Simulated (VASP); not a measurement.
Runs of VASP 6.6.1 on AlN. The structure is that of space group F-43m (No. 216), or close to it. The cells are those of the table. 

| task | cell | cutoff (eV) | gap on the mesh (eV) | pressure (GPa) |
| --- | --- | --- | --- | --- |
| relaxation of the atoms | atoms relaxed from a = 3.107, b = 3.107, c = 3.082 Å, angles 60.3, 60.3, 59.5°, 2 atoms | 520 | (a) | 2.6 |
| relaxation of the atoms | atoms relaxed from a = 3.114, b = 3.114, c = 3.082 Å, angles 60.3, 60.3, 59.3°, 2 atoms | 520 | 3.25 | 1.7 |
| relaxation of the atoms | atoms relaxed from a = 3.121, b = 3.121, c = 3.082 Å, angles 60.4, 60.4, 59.2°, 2 atoms | 520 | 3.24 | 0.8 |
| single point | a = 3.114, b = 3.114, c = 3.082 Å, angles 60.3, 60.3, 59.3°, 2 atoms | 600 | 3.25 | 1.6 |
| single point | a = 3.121, b = 3.121, c = 3.082 Å, angles 60.4, 60.4, 59.2°, 2 atoms | 600 | 3.24 | 0.7 |

Alike in all rows: level PBE; potentials or basis VASP PAW PBE potentials, release 64 (Al, N); no spin polarisation; k mesh 8 × 8 × 8; smearing gaussian 0.02 eV.

Task: Estimate the missing entries.

Result: (a) 3.27.

A k mesh can miss the band edges.

Wall time of the runs with 2 atoms in the input: PBE relaxation (3 runs), 4.6 to 10 s each; PBE single point (2 runs), 17 to 19 s each. They ran on one MPI rank of Intel Xeon (Emerald Rapids) or Intel Xeon 8481C. The times give a sense of scale, and aren't a controlled comparison. The hosts were shared with other jobs, which can slow a run.
